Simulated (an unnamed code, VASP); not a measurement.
One calculation of WSe2, two programs

Contents of INCAR:

```
ALGO = Normal
EDIFF = 1E-7
ENCUT = 520
GGA = PE
ISIF = 2
ISMEAR = -1
LASPH = T
LCHARG = F
LREAL = F
LWAVE = F
NBANDS = 20
NELM = 80
PREC = Accurate
SIGMA = 0.02
```

File KPOINTS:

```
k-points
0
Gamma
  10 10 10
```

Contents of POSCAR:

```
WSe2
1.0
    1.7108428338      0.9532479933      6.5796479418
   -1.7108428338      0.9532479933      6.5796479418
    0.0000000000     -1.9064959865      6.5796479418
W Se
1 2
Direct
   -0.0015286637     -0.0015286637      0.0030175253
    0.4174917810      0.4174917810      0.4149146045
    0.2507035493      0.2507035493      0.2487345369
```

Input for the unnamed code:

```yaml
crystal:
  lattice:
    - [1.7108428338, 0.9532479933, 6.5796479418]
    - [-1.7108428338, 0.9532479933, 6.5796479418]
    - [0.0, -1.9064959865, 6.5796479418]
  atoms:
    - { symbol: W, position: [-0.0015286637, -0.0015286637, 0.0030175253] }
    - { symbol: Se, position: [0.417491781, 0.417491781, 0.4149146045] }
    - { symbol: Se, position: [0.2507035493, 0.2507035493, 0.2487345369] }
kpoints:
  mp_grid: { grid: [10, 10, 10] }
  band_path:
    path:
      - [0.0, 0.0, 0.0]
      - [-0.5, -0.5, -0.5]
      - [-0.5, -0.1806598082, -0.8193401918]
      - [-0.1806598082, 0.1806598082, -0.5]
      - [0.0, 0.0, -0.5]
      - [0.0, 0.3403299041, -0.3403299041]
      - [-0.3403299041, 0.0, -0.6596700959]
      - [-0.5, 0.0, -0.5]
      - [0.0, 0.1701649521, -0.1701649521]
      - [-0.1625938274, 0.1625938274, -0.5]
    npoints: 1
hamiltonian:
  xc: pbe
scf:
  occupations: { method: fermi_dirac, width: 0.02 }
  n_extra_bands: 4
output:
  forces: true
  stress: true
  eigenvalues: true
```

Change from the starting cell: uniaxial_x strain +3.6%.

Alike in both runs: task single point; functional PBE; k mesh 10 × 10 × 10; occupations fermi-dirac, width 0.02 eV; no spin polarisation.

|  | VASP | unnamed code |
| --- | --- | --- |
| version | VASP 6.6.1 | unnamed code |
| potentials or method | VASP PAW PBE potentials, release 64 (W_sv, Se) | plane waves, PAW |
| plane-wave cutoff (eV) | 520 | 420 |
| valence electrons in the cell | 26 | 46 |

```tsv
	VASP	unnamed code	unnamed code less VASP
gap on the k mesh at the Fermi level (eV)	1.02	1.03	+0.008
pressure (GPa)	0.8	0.5	-0.28
traceless stress, the component that is largest in VASP (GPa)	-3.87	-3.84	+0.033
rms of the force components (eV/Å)	0.140	0.119	-0.0209
```

Atom by atom the forces differ by 0.021 eV/Å (rms over components). VASP's potentials hold 26 valence electrons a cell and the unnamed code's 46, so a difference there can come from the potentials and not from the codes.

Neither program's run includes spin-orbit coupling.
